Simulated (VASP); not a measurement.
# Ta12H2N13 in VASP: single point with PBE

Aim: the single point of Ta12H2N13 with PBE.

Everything below comes from runs of VASP 6.6.1. Logs are shortened: lines on timing, memory, paths and dates and some standing lists are left out, and cuts for length are marked.

**1. The cell of the first run**

The cell holds a slab with vacuum, 27 atoms: a = 6.163 Å, b = 6.163 Å, c = 17.290 Å, α = 90.00°, β = 90.00°, γ = 60.00°.

**2. Single point, PBE, collinear spin**

INCAR

```
SYSTEM = Ta12H2N13
  PREC = Accurate
  ENCUT = 520
  EDIFF = 1E-6
  ISMEAR = 0
  SIGMA = 0.05
  LREAL = .False.
  LASPH = .True.
  NELM = 200
  ALGO = Normal
  ISIF = 2
  LWAVE = .False.
  LCHARG = .True.
  ISPIN = 2
  MAGMOM = 0 0 0 0 0 0 0 0 0 0 0 0 0 0 0 0 0 0 0 0 0 0 0 0 1 0 0
  LORBIT = 11
  LMAXMIX = 4
  GGA = PE
  LELF = .True.
  LVHAR = .True.
  NBANDS = 122
  GGA_COMPAT = .False.
  NELMDL = -8
  NCORE = 4
```

KPOINTS

```
Automatic mesh
0
Gamma
  2 2 1
  0 0 0
```

POSCAR

```
Ta12H2N13
1.0
    6.1631430000      0.0000000000      0.0000000000
    3.0815710000      5.3374380000      0.0000000000
    0.0000000000      0.0000000000     17.2902310000
Ta N H
12 13 2
Direct
    0.3333333500      0.8333333600      0.1305966500
    0.3333333300      0.3333333400      0.1305966500
    0.8333333300      0.8333333600      0.1305966500
    0.8333333100      0.3333333400      0.1305966500
   -0.0251118568      0.5134848304      0.2834097556
   -0.0178167937      0.0059003694      0.2805461087
    0.5258293096      0.4732441331      0.2858630291
    0.5290466201     -0.0062196675      0.2836833025
    0.6803201437      0.1634672235      0.4322964841
    0.6741934980      0.6606457558      0.4214117829
    0.1970995627      0.1413726454      0.4377920702
    0.2018915681      0.6541482761      0.4348062199
    0.0000000000      0.0000000000      0.0578361300
    0.0000000200      0.5000000100      0.0578361300
    0.4999999800      0.0000000000      0.0578361300
    0.5000000000      0.5000000100      0.0578361300
    0.6564006737      0.6687978259      0.2057147818
    0.6629587377      0.1697537922      0.2025209504
    0.1754469348      0.6583770101      0.2130823061
    0.1727528212      0.1653706889      0.2127690751
    0.3318605668      0.3292157985      0.3552717560
    0.3328048109      0.8363702565      0.3520865416
    0.8760896295      0.3004610795      0.3633766524
    0.8673448942      0.8271856967      0.3646527097
    1.0091435311     -0.0131588256      0.5054515188
    1.0077398882      0.4978589609      0.4855842200
    0.9960376670     -0.0090640181      0.5644661620
```

Potentials or basis: VASP PAW PBE potentials, release 64 (Ta_pv, N, H).

Command:

```bash
$ cat potpaw_PBE.64/Ta_pv/POTCAR potpaw_PBE.64/N/POTCAR potpaw_PBE.64/H/POTCAR > POTCAR
$ mpirun -np 4 vasp_std > vasp.out
```

OUTCAR:

```text
SYSTEM = Ta12H2N13
   PREC = Accurate
   ENCUT = 520
   EDIFF = 1E-6
   ISMEAR = 0
   LREAL = .False.
   LASPH = .True.
   NELM = 200
   ISIF = 2
   ISPIN = 2
   LORBIT = 11
   GGA = PE
   NELMDL = -8

 ion  position               nearest neighbor table
   1  0.333  0.833  0.131-  17 2.16  15 2.18  16 2.18  13 2.18  20 2.27  19 2.28   2 3.08   3 3.08
                             2 3.08   4 3.08   4 3.08   3 3.08   6 3.20   8 3.26   7 3.30
   2  0.333  0.333  0.131-  18 2.15  15 2.18  14 2.18  16 2.18  19 2.25  20 2.26   1 3.08   4 3.08
                             1 3.08   3 3.08   3 3.08   4 3.08   8 3.21   7 3.22   5 3.26
   3  0.833  0.833  0.131-  13 2.18  14 2.18  15 2.18  18 2.18  17 2.24  19 2.32   4 3.08   1 3.08
                             4 3.08   2 3.08   2 3.08   1 3.08   8 3.11   6 3.11   5 3.15
   4  0.833  0.333  0.131-  18 2.17  13 2.18  16 2.18  14 2.18  17 2.21  20 2.30   3 3.08   2 3.08
                             3 3.08   1 3.08   1 3.08   2 3.08   6 3.13   7 3.15   5 3.15
   5  0.975  0.513  0.283-  17 2.17  23 2.19  24 2.21  19 2.22  20 2.23  21 2.27   8 2.86  10 2.88
                             7 2.90   6 3.06   6 3.11   3 3.15   4 3.15   2 3.26   7 3.28  12 3.28
   6  0.982  0.006  0.281-  23 2.14  24 2.15  18 2.17  19 2.19  20 2.21  22 2.24   8 2.83   7 2.85
                             5 3.06   9 3.08   5 3.11   3 3.11   4 3.13   1 3.20  12 3.27  11 3.31
   7  0.526  0.473  0.286-  18 2.17  21 2.17  17 2.23  22 2.25  19 2.25  23 2.30   6 2.85   5 2.90
                             8 2.95  10 2.95   9 3.02  12 3.10   4 3.15   8 3.22   2 3.22   5 3.28
   8  0.529  0.994  0.284-  18 2.17  21 2.18  17 2.21  22 2.23  20 2.26  24 2.28   6 2.83   5 2.86
                             7 2.95  10 2.97   9 3.09   3 3.11  11 3.20   2 3.21   7 3.22   1 3.26
   9  0.680  0.163  0.432-  24 2.15  23 2.15  25 2.16  21 2.29  12 2.99   7 3.02  11 3.05  10 3.05
                             6 3.08   8 3.09  11 3.12  10 3.12  12 3.18
  10  0.674  0.661  0.421-  26 2.10  24 2.16  23 2.17  22 2.18   5 2.88  12 2.94   7 2.95  11 2.97
                             8 2.97   9 3.05   9 3.12  11 3.22  12 3.24
  11  0.197  0.141  0.438-  26 2.08  23 2.14  25 2.17  22 2.20  21 2.24  10 2.97  12 2.99   9 3.05
                             9 3.12  12 3.18   8 3.20  10 3.22   6 3.31   5 3.33
  12  0.202  0.654  0.435-  26 2.07  24 2.16  25 2.16  22 2.21  21 2.22  10 2.94   9 2.99  11 2.99
                             7 3.10  11 3.18   9 3.18  10 3.24   6 3.27   5 3.28
  13  0.000  0.000  0.058-   3 2.18   4 2.18   1 2.18
  14  0.000  0.500  0.058-   2 2.18   3 2.18   4 2.18
  15  0.500  0.000  0.058-   1 2.18   2 2.18   3 2.18
  16  0.500  0.500  0.058-   4 2.18   2 2.18   1 2.18
  17  0.656  0.669  0.206-   1 2.16   5 2.17   8 2.21   4 2.21   7 2.23   3 2.24
  18  0.663  0.170  0.203-   2 2.15   7 2.17   8 2.17   6 2.17   4 2.17   3 2.18
  19  0.175  0.658  0.213-   6 2.19   5 2.22   2 2.25   7 2.25   1 2.28   3 2.32
  20  0.173  0.165  0.213-   6 2.21   5 2.23   2 2.26   8 2.26   1 2.27   4 2.30
  21  0.332  0.329  0.355-   7 2.17   8 2.18  12 2.22  11 2.24   5 2.27   9 2.29
  22  0.333  0.836  0.352-  10 2.18  11 2.20  12 2.21   8 2.23   6 2.24   7 2.25
  23  0.876  0.300  0.363-   6 2.14  11 2.14   9 2.15  10 2.17   5 2.19   7 2.30
  24  0.867  0.827  0.365-   9 2.15   6 2.15  10 2.16  12 2.16   5 2.21   8 2.28
  25  0.009  0.987  0.505-  27 1.02  12 2.16   9 2.16  11 2.17
  26  0.008  0.498  0.486-  12 2.07  11 2.08  10 2.10
  27  0.996  0.991  0.564-  25 1.02

  LATTYP: Found a hexagonal cell.
[... 245 lines left out ...]
      6     -34.7254      1.00000
[... 445 lines left out ...]
    110       2.6813      0.00000
    111       2.8000      0.00000
 Fermi energy:         1.3186175528

 spin component 2

 k-point     1 :       0.0000    0.0000    0.0000
  band No.  band energies     occupation
      1     -34.9592      1.00000
      2     -34.9526      1.00000
      3     -34.8443      1.00000
      4     -34.8076      1.00000
      5     -34.7330      1.00000
      6     -34.7254      1.00000
[... 445 lines left out ...]
    110       2.6813      0.00000
    111       2.8000      0.00000
 [bands above 111 left out]

------------------------ aborting loop because EDIFF is reached ----------------------------------------

  FORCE on cell =-STRESS in cart. coord.  units (eV):
  Direction    XX          YY          ZZ          XY          YZ          ZX
  --------------------------------------------------------------------------------------
  -------------------------------------------------------------------------------------
  Total       -4.6141077     -4.9957923    -22.7035441     -0.3892687     -0.0459722      0.0665289
  in kB      -12.9975779    -14.0727534    -63.9540949     -1.0965391     -0.1295000      0.1874067
  external PRESSURE =     -30.3414754 kB  Pullay stress =       0.0000000 kB

 VOLUME and BASIS-vectors are now :
 -----------------------------------------------------------------------------
  energy-cutoff  :      520.00
  volume of cell :      568.77
      direct lattice vectors                 reciprocal lattice vectors
     6.163143000  0.000000000  0.000000000     0.162254875 -0.093677888  0.000000000
     3.081571000  5.337438000  0.000000000     0.000000000  0.187355806  0.000000000
     0.000000000  0.000000000 17.290231000     0.000000000  0.000000000  0.057836127

 POSITION                                       TOTAL-FORCE (eV/Angst)
 -----------------------------------------------------------------------------------
      4.62236      4.44787      2.25805         0.522904     -0.295691     -4.949858
      3.08157      1.77915      2.25805         0.200317     -0.145958     -5.067938
      7.70393      4.44787      2.25805        -0.337297      0.350087     -4.124679
      6.16314      1.77915      2.25805        -0.383875      0.095477     -4.416769
      7.59071      2.74069      4.90022        -0.013930      0.011518     -0.003422
      6.07152      0.03149      4.85071        -0.005800      0.013084     -0.023569
[... 19 lines left out ...]
      1.58189      2.65729      8.39586        -0.002019      0.002634     -0.006230
      9.19236      5.28906      9.75975        -0.001508      0.002429     -0.008359
 -----------------------------------------------------------------------------------
    total drift:                               -0.000262      0.000337      0.000553

  FREE ENERGIE OF THE ION-ELECTRON SYSTEM (eV)
  ---------------------------------------------------
  free  energy   TOTEN  =      -271.3895601174 eV

  energy  without entropy=     -271.3828138289  energy(sigma->0) =     -271.38618697

 total charge

# of ion       s       p       d       tot
------------------------------------------
    1        0.313   6.238   2.218   8.769
    2        0.315   6.243   2.220   8.778
    3        0.313   6.231   2.259   8.804
    4        0.314   6.238   2.251   8.803
    5        0.280   6.224   2.469   8.973
    6        0.290   6.245   2.457   8.992
[... 19 lines left out ...]
   26        0.542   0.012   0.000   0.553
   27        0.621   0.083   0.000   0.704
--------------------------------------------------
tot         21.074 106.589  28.117 155.780

 magnetization (x)

# of ion       s       p       d       tot
------------------------------------------
    1       -0.000   0.000   0.000   0.000
    2        0.000   0.000   0.000   0.000
    3        0.000   0.000   0.000   0.000
    4        0.000   0.000   0.000   0.000
    5       -0.000  -0.000   0.000   0.000
    6       -0.000  -0.000  -0.000  -0.000
[... 19 lines left out ...]
   26        0.000  -0.000   0.000   0.000
   27       -0.000   0.000   0.000  -0.000
--------------------------------------------------
tot         -0.000   0.000  -0.000   0.000
```

OSZICAR:

```text
N       E                     dE             d eps       ncg     rms          rms(c)
DAV:   1     0.198706909742E+04    0.19871E+04   -0.10826E+05  2264   0.153E+03
DAV:   2    -0.143491165488E+03   -0.21306E+04   -0.20791E+04  2288   0.434E+02
DAV:   3    -0.307132465347E+03   -0.16364E+03   -0.16070E+03  2448   0.111E+02
DAV:   4    -0.313850029291E+03   -0.67176E+01   -0.66442E+01  2392   0.223E+01
[... 24 lines left out ...]
DAV:  29    -0.271389538060E+03   -0.31623E-04   -0.10647E-06  1472   0.233E-03    0.130E-03
DAV:  30    -0.271389555018E+03   -0.16958E-04   -0.12072E-06  1504   0.184E-03    0.806E-04
DAV:  31    -0.271389558627E+03   -0.36092E-05   -0.46601E-07  1496   0.108E-03    0.439E-04
DAV:  32    -0.271389559648E+03   -0.10203E-05   -0.15033E-07  1336   0.685E-04    0.287E-04
DAV:  33    -0.271389560117E+03   -0.46966E-06   -0.88616E-08  1288   0.491E-04
   1 F= -.27138956E+03 E0= -.27138619E+03  d E =-.674629E-02  mag=    -0.0000
```

stdout:

```text
POSCAR found type information on POSCAR TaN H
 POSCAR found :  3 types and      27 ions
 scaLAPACK will be used
 -----------------------------------------------------------------------------
|                                                                             |
|                                                                             |
|     You have a (more or less) 'large supercell' and for larger cells it     |
|     might be more efficient to use real-space projection operators.         |
|     Therefore, try LREAL= Auto in the INCAR file.                           |
|     Mind: For very accurate calculation, you might also keep the            |
|     reciprocal projection scheme (i.e. LREAL=.FALSE.).                      |
|                                                                             |
 -----------------------------------------------------------------------------

 LDA part: xc-table for (Slater+PW92), standard interpolation
 POSCAR, INCAR and KPOINTS ok, starting setup
 FFT: planning ... GRIDC
 FFT: planning ... GRID_SOFT
 FFT: planning ... GRID
 WAVECAR not read
 entering main loop
```

It took 7.2 min on 4 MPI ranks of Intel Xeon Platinum 8488C (Sapphire Rapids), shared host; peak memory 0.37 GiB.

What came out:

```
Free energy                                           : -271.3896 eV
Largest force                                         : 5.074 eV/Å
Net moment                                            : 0.00 μB per cell
Valence electrons inside the program's atomic spheres : Ta 8.77, 8.78, 8.80, 8.97, 8.99, 8.98, 8.81, 8.90 (each value once); N 3.57, 3.77, 3.79, 3.74, 3.75, 3.76, 3.81 (each value once); H 0.55, 0.70
```

Forces in eV/Å, atoms in the order of the input:
```
Ta   0.523 -0.296 -4.950
Ta   0.200 -0.146 -5.068
Ta  -0.337  0.350 -4.125
Ta  -0.384  0.095 -4.417
Ta  -0.014  0.012 -0.003
Ta  -0.006  0.013 -0.024
Ta   0.009 -0.013  0.008
Ta   0.007  0.011 -0.006
Ta  -0.012  0.022  0.027
Ta  -0.027 -0.009  0.042
Ta   0.017 -0.031  0.030
Ta   0.033 -0.013  0.030
N    0.315 -0.180  4.522
N    0.160 -0.119  4.621
N   -0.256  0.149  4.638
N   -0.228  0.145  4.591
N   -0.007 -0.006  0.004
N    0.001  0.007 -0.004
N    0.002 -0.002  0.003
N    0.006 -0.002 -0.003
N   -0.003 -0.001  0.017
N    0.006  0.004  0.002
N    0.007  0.016  0.011
N   -0.013 -0.011  0.025
N    0.006 -0.001  0.041
H   -0.002  0.003 -0.006
H   -0.002  0.002 -0.008
```

Levels at points of the mesh, in eV from the Fermi level:
Spin up:
```tsv
k point	band 95	band 96	band 97	band 98	band 99	band 100	band 101	band 102	band 103	band 104
(0.00, 0.00, 0.00)	-0.85	-0.80	-0.78	-0.66	-0.51	-0.33	0.04	0.20	0.53	0.55
(0.50, 0.00, 0.00)	-1.44	-1.36	-0.59	-0.38	-0.22	0.15	0.19	0.39	0.56	0.70
(0.50, 0.50, 0.00)	-1.12	-1.06	-0.90	-0.53	-0.24	0.10	0.23	0.36	0.57	0.75
(0.00, 0.50, 0.00)	-1.08	-1.05	-0.93	-0.44	-0.27	-0.04	0.22	0.37	0.57	0.71
```
Spin down:
| k point | band 97 | band 98 | band 99 | band 100 | band 101 | band 102 |
| --- | --- | --- | --- | --- | --- | --- |
| (0.00, 0.00, 0.00) | -0.78 | -0.66 | -0.51 | -0.33 | 0.04 | 0.20 |
| (0.50, 0.00, 0.00) | -0.59 | -0.38 | -0.22 | 0.15 | 0.19 | 0.39 |
| (0.50, 0.50, 0.00) | -0.90 | -0.53 | -0.24 | 0.10 | 0.23 | 0.36 |
| (0.00, 0.50, 0.00) | -0.93 | -0.44 | -0.27 | -0.04 | 0.22 | 0.37 |

Caveat: the k points lie up to 0.59 Å⁻¹ apart; there is no dipole correction, which matters where the two faces differ; spin-orbit coupling is left out, which moves the levels of the heavy elements.
